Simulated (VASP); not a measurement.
# MgO in VASP: single point with PBE+D3(BJ)

Aim: the single point of MgO with PBE+D3(BJ).

Everything below comes from runs of VASP 6.6.1. Logs are shortened: lines on timing, memory, paths and dates and some standing lists are left out, and cuts for length are marked.

### Step 1. The cell of the first run

The cell holds a slab with vacuum, 4 atoms: a = 3.295 Å, b = 3.295 Å, c = 17.500 Å, α = 90.00°, β = 90.00°, γ = 120.00°.

### Step 2. Single point, PBE+D3(BJ) (layers slid over each other)

INCAR

```
  ALGO = Normal
  DIPOL = 0.5 0.5 0.377
  EDIFF = 1E-6
  ENCUT = 520
  GGA = PE
  GGA_COMPAT = F
  IDIPOL = 3
  ISIF = 2
  ISMEAR = 0
  IVDW = 12
  LASPH = T
  LCHARG = F
  LDIPOL = T
  LREAL = F
  LWAVE = F
  NBANDS = 16
  NELM = 120
  NELMDL = -8
  PREC = Accurate
  SIGMA = 0.05
```

KPOINTS

```
k-points
0
Gamma
  9 9 1
```

POSCAR

```
MgO
1.0
    3.2945171183      0.0000000000      0.0000000000
   -1.6472585592      2.8531355176      0.0000000000
    0.0000000000      0.0000000000     17.5000000000
Mg O
2 2
Direct
    0.3333333333      0.6666666667      0.2571428571
    0.6666666667      1.3333333333      0.4971428571
    0.6666666667      0.3333333333      0.2571428571
    0.3333333333      1.6666666667      0.4971428571
```

Potentials or basis: VASP PAW PBE potentials, release 64 (Mg, O).

Run with:

```sh
> cat potpaw_PBE.64/Mg/POTCAR potpaw_PBE.64/O/POTCAR > POTCAR
> mpirun -np 1 vasp_std > vasp.out
```

OUTCAR:

```text
EDIFF = 1E-6
   ENCUT = 520
   GGA = PE
   ISIF = 2
   ISMEAR = 0
   IVDW = 12
   LASPH = T
   LREAL = F
   NELM = 120
   NELMDL = -8
   PREC = Accurate
 IVDW          = 12

 ion  position               nearest neighbor table
   1  0.333  0.667  0.257-   3 1.90   3 1.90   3 1.90
   2  0.667  0.333  0.497-   4 1.90   4 1.90   4 1.90
   3  0.667  0.333  0.257-   1 1.90   1 1.90   1 1.90
   4  0.333  0.667  0.497-   2 1.90   2 1.90   2 1.90

  LATTYP: Found a hexagonal cell.
 ALAT       =     3.2945171183
 C/A-ratio  =     5.3118558416

  Lattice vectors:

 A1 = (   3.2945171183,   0.0000000000,   0.0000000000)
 A2 = (  -1.6472585592,   2.8531355176,   0.0000000000)
 A3 = (   0.0000000000,   0.0000000000,  17.5000000000)

Analysis of symmetry for initial positions (statically):
=====================================================================
 Subroutine PRICEL returns:
 Original cell was already a primitive cell.

 Routine SETGRP: Setting up the symmetry group for a
 hexagonal supercell.

 Subroutine GETGRP returns: Found 12 space group operations
 (whereof  6 operations were pure point group operations)
 out of a pool of 24 trial point group operations.

The static configuration has the point symmetry C_3v.
 The point group associated with its full space group is D_3d.

Analysis of symmetry for dynamics (positions and initial velocities):
=====================================================================
 Subroutine PRICEL returns:
 Original cell was already a primitive cell.

 Routine SETGRP: Setting up the symmetry group for a
 hexagonal supercell.

 Subroutine GETGRP returns: Found 12 space group operations
 (whereof  6 operations were pure point group operations)
 out of a pool of 24 trial point group operations.

The dynamic configuration has the point symmetry C_3v.
 The point group associated with its full space group is D_3d.

 Subroutine INISYM returns: Found 12 space group operations
 (whereof  6 operations are pure point group operations),
 and found     1 'primitive' translations

----------------------------------------------------------------------------------------

                                     Primitive cell

  volume of cell :     164.4948

  direct lattice vectors                    reciprocal lattice vectors
     3.294517118  0.000000000  0.000000000     0.303534620  0.175245794  0.000000000
    -1.647258559  2.853135518  0.000000000     0.000000000  0.350491589  0.000000000
     0.000000000  0.000000000 17.500000000     0.000000000  0.000000000  0.057142857

  length of vectors
     3.294517118  3.294517118 17.500000000     0.350491589  0.350491589  0.057142857
[... 85 lines left out ...]
   EMIN   =  10.00;   EMAX   =-10.00  energy-range for DOS
   EFERMI =   0.00;   METHOD = LEGACY
   ISMEAR =     0;   SIGMA  =   0.05  broadening in eV -4-tet -1-fermi 0-gaus
   EFERMI_NEDOS =   21; number of points for ismear=-14 and -15
   IALGO  =     38    algorithm
   IMIX   =      4    mixing-type and parameters
     AMIX     =   0.40;   BMIX     =  1.00
     AMIX_MAG =   1.60;   BMIX_MAG =  1.00
  volume/ion in A,a.u.               =      41.12       277.52
  Fermi-wavevector in a.u.,A,eV,Ry     =   0.752889  1.422753  7.712344  0.566841
  Thomas-Fermi vector in A             =   1.850203
   LORBIT       =      0    0 simple, 1 ext, 2 COOP (PROOUT), +10 PAW based schemes
   GGA     = PE    functional components
   LHFCALC =     F    Hartree Fock is set to
   AEXX    =    0.0000 exact exchange contribution
   IVDW    =    12    specifies the selected vdW correction
   LEPSILON=     F    determine dielectric tensor
   LRPA    =     F    only Hartree local field effects (RPA)
 non-spin polarized calculation
 Gauss-broadening in eV      SIGMA  =   0.05
  energy-cutoff  :      520.00
  volume of cell :      164.49
 maximum number of plane-waves:      4470
 NGX is ok and might be reduce to    28
   NGX = 13   NGY = 13   NGZ = 65

 dipolmoment           0.000000      0.000000     -0.000003 electrons x Angstroem

 number of electron      15.9999996 magnetization

 dipolmoment           0.000000      0.000000      0.000001 electrons x Angstroem

 Free energy of the ion-electron system (eV)
  ---------------------------------------------------
  ext. energy  EPLUGINS =         0.00000000
  ---------------------------------------------------
  free energy    TOTEN  =       -21.99914272 eV

  energy without entropy =      -21.99914272  energy(sigma->0) =      -21.99914272

 E-fermi :  -3.4303     XC(G=0):  -3.8437

 val. band max:       -3.6723691177   @ k =   0.3333   0.3333   0.0000
 cond. band min:      -0.6354160368   @ k =   0.0000   0.0000   0.0000
 fundamental gap:      3.0369530809
 Fermi energy:        -3.4302969816

 k-point     1 :       0.0000    0.0000    0.0000
  band No.  band energies     occupation
      1     -19.0182      2.00000
      2     -19.0059      2.00000
      3      -4.8464      2.00000
      4      -4.4188      2.00000
      5      -3.9914      2.00000
      6      -3.9914      2.00000
[... 205 lines left out ...]
      3      -5.3650      2.00000
      4      -5.3195      2.00000
      5      -5.2523      2.00000
      6      -5.2522      2.00000
[... 8 lines left out ...]
     15       5.6471      0.00000
     16       7.1064      0.00000

------------------------ aborting loop because EDIFF is reached ----------------------------------------

 vacuum level on the upper side and lower side of the slab       (xc-potential included)        -0.018        -0.019

 Edisp (eV)   -0.41654

 E8    (eV) :    -0.1678

  FORCE on cell =-STRESS in cart. coord.  units (eV):
  Direction    XX          YY          ZZ          XY          YZ          ZX
  --------------------------------------------------------------------------------------
  -------------------------------------------------------------------------------------
  Total      -0.06620    -0.06620    -0.61279     0.00000     0.00000     0.00000
  in kB      -0.64475    -0.64475    -5.96859     0.00000     0.00000     0.00000
  external pressure =       -2.42 kB  Pullay stress =        0.00 kB

 VOLUME and BASIS-vectors are now :
 -----------------------------------------------------------------------------
  energy-cutoff  :      520.00
  volume of cell :      164.49
      direct lattice vectors                 reciprocal lattice vectors
     3.294517118  0.000000000  0.000000000     0.303534620  0.175245794  0.000000000
    -1.647258559  2.853135518  0.000000000     0.000000000  0.350491589  0.000000000
     0.000000000  0.000000000 17.500000000     0.000000000  0.000000000  0.057142857

 POSITION                                       TOTAL-FORCE (eV/Angst)
 -----------------------------------------------------------------------------------
     -0.00000      1.90209      4.50000        -0.000000      0.000000      0.123034
      1.64726      0.95105      8.70000         0.000000     -0.000000     -0.123034
      1.64726      0.95105      4.50000         0.000000      0.000000      0.010869
     -0.00000      1.90209      8.70000        -0.000000     -0.000000     -0.010869
 -----------------------------------------------------------------------------------
    total drift:                               -0.000000     -0.000000     -0.000029

  FREE ENERGIE OF THE ION-ELECTRON SYSTEM (eV)
  ---------------------------------------------------
  free  energy   TOTEN  =       -22.4156844540 eV

  energy  without entropy=      -22.4156844540  energy(sigma->0) =      -22.41568445

 vacuum level on the upper side and lower side of the slab         1.852         1.852
```

stdout:

```text
POSCAR found type information on POSCAR MgO
 POSCAR found :  2 types and       4 ions
 scaLAPACK will be used
 LDA part: xc-table for (Slater+PW92), standard interpolation
 POSCAR, INCAR and KPOINTS ok, starting setup
 FFT: planning ... GRIDC
 FFT: planning ... GRID_SOFT
 FFT: planning ... GRID
 WAVECAR not read
 entering main loop
```

Wall time 82 s (1 thread of Intel Xeon (Emerald Rapids), shared host); peak memory 0.32 GiB.

Results:

* Free energy: -22.4157 eV
* Largest force: 0.123 eV/Å
* Band gap on the k mesh: 3.04 eV (least direct gap 3.35 eV)
* Dispersion energy per atom: -0.104 eV

Forces in eV/Å, atoms in the order of the input:
```
Mg   0.000  0.000  0.123
Mg   0.000  0.000 -0.123
O    0.000  0.000  0.011
O    0.000  0.000 -0.011
```

Caveat: the cell differs from its parent crystal (layers slid over each other).
